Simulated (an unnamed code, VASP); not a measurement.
# One calculation of Al6N, two programs

The input INCAR:

```
ALGO = Normal ; DIPOL = 0.5 0.5 0.295
EDIFF = 1E-6 ; ENCUT = 520
GGA = PE ; IDIPOL = 3
ISIF = 2 ; ISMEAR = 0
LASPH = True ; LCHARG = False
LDIPOL = True ; LREAL = False
LWAVE = False ; NBANDS = 36
NELM = 100 ; PREC = Accurate
SIGMA = 0.1
```

The input KPOINTS:

```
k-points
0
Gamma
  5 5 1
```

POSCAR

```
Al6N
1.0
    5.7143028096      0.0000000000      0.0000000000
    0.0000000000      5.7143028096      0.0000000000
    0.0000000000      0.0000000000     22.1750227687
Al N
12 2
Direct
    0.2500000000      0.2500000000      0.1803831293
    0.2500000000      0.7500000000      0.1803831293
    0.7500000000      0.2500000000      0.1803831293
    0.7500000000      0.7500000000      0.1803831293
    0.0000000000      0.0000000000      0.2744094920
    0.0000000000      0.5000000000      0.2744094920
    0.5000000000      0.0000000000      0.2744094920
    0.5000000000      0.5000000000      0.2744094920
    0.2500000000      0.2500000000      0.3686590473
    0.2500000000      0.7500000000      0.3686590473
    0.7500000000      0.2500000000      0.3686590473
    0.7500000000      0.7500000000      0.3686590473
    0.3889628322      0.5000000000      0.4191663236
    0.6110371678      0.5000000000      0.4191663236
```

Input for the unnamed code:

```yaml
crystal:
  lattice:
    - [5.7143028096, 0.0, 0.0]
    - [0.0, 5.7143028096, 0.0]
    - [0.0, 0.0, 22.1750227687]
  atoms:
    - { symbol: Al, position: [0.25, 0.25, 0.1803831293] }
    - { symbol: Al, position: [0.25, 0.75, 0.1803831293] }
    - { symbol: Al, position: [0.75, 0.25, 0.1803831293] }
    - { symbol: Al, position: [0.75, 0.75, 0.1803831293] }
    - { symbol: Al, position: [0.0, 0.0, 0.274409492] }
    - { symbol: Al, position: [0.0, 0.5, 0.274409492] }
    - { symbol: Al, position: [0.5, 0.0, 0.274409492] }
    - { symbol: Al, position: [0.5, 0.5, 0.274409492] }
    - { symbol: Al, position: [0.25, 0.25, 0.3686590473] }
    - { symbol: Al, position: [0.25, 0.75, 0.3686590473] }
    - { symbol: Al, position: [0.75, 0.25, 0.3686590473] }
    - { symbol: Al, position: [0.75, 0.75, 0.3686590473] }
    - { symbol: "N", position: [0.3889628322, 0.5, 0.4191663236] }
    - { symbol: "N", position: [0.6110371678, 0.5, 0.4191663236] }
basis:
  ecutwfc: 420
kpoints:
  mp_grid: { grid: [5, 5, 1] }
hamiltonian:
  xc: pbe
scf:
  occupations: { method: gaussian, width: 0.1 }
output:
  forces: true
  eigenvalues: true
efield:
  axis: 3
  dipole_correction: true
  ramp_width: 0.04
```

Alike in both runs: task single point; functional PBE; k mesh 5 × 5 × 1; occupations gaussian, width 0.1 eV; no spin polarisation.

|  | VASP | unnamed code |
| --- | --- | --- |
| version | VASP 6.6.1 | unnamed code |
| potentials or method | VASP PAW PBE potentials, release 64 (Al, N) | scalar-relativistic, plane waves, PAW |
| plane-wave cutoff (eV) | 520 | 420 |
| valence electrons in the cell | 46 | 46 |

The unnamed code gave:

| Quantity | Value |
| --- | --- |
| gap on the k mesh at the Fermi level (eV) | none |
| rms of the force components (eV/Å) | 0.670 |

Task: Which values does VASP return?

Result: gap on the k mesh at the Fermi level (eV): none; rms of the force components (eV/Å): 0.704.

Atom by atom the forces differ by 0.036 eV/Å (rms over components). A gap of «none» marks a metal or a gap that the smearing closes. With one functional, cell and mesh, what is left measures potentials, basis and numerics.

Cost of the runs:

|  | unnamed code | VASP |
| --- | --- | --- |
| wall time | 4.7 s | not given |
| run on | 4 threads | 1 core |
| processor | Intel Xeon Platinum 8175M (Skylake/Cascade Lake) | Intel Xeon Platinum 8259CL (Skylake/Cascade Lake) |
| launch command | `dft run input.yaml --threads 4 --pin off --max-ram 12288MiB --backend cpu --events-out ev --progress --plain --runs-dir out` | `mpirun -np 1 vasp_std > vasp.out` |

Each time is that of a single run on a shared host, so it is rough. A run may also have computed things that aren't shown. The unnamed code was a development build. These times show the scale of the cost.
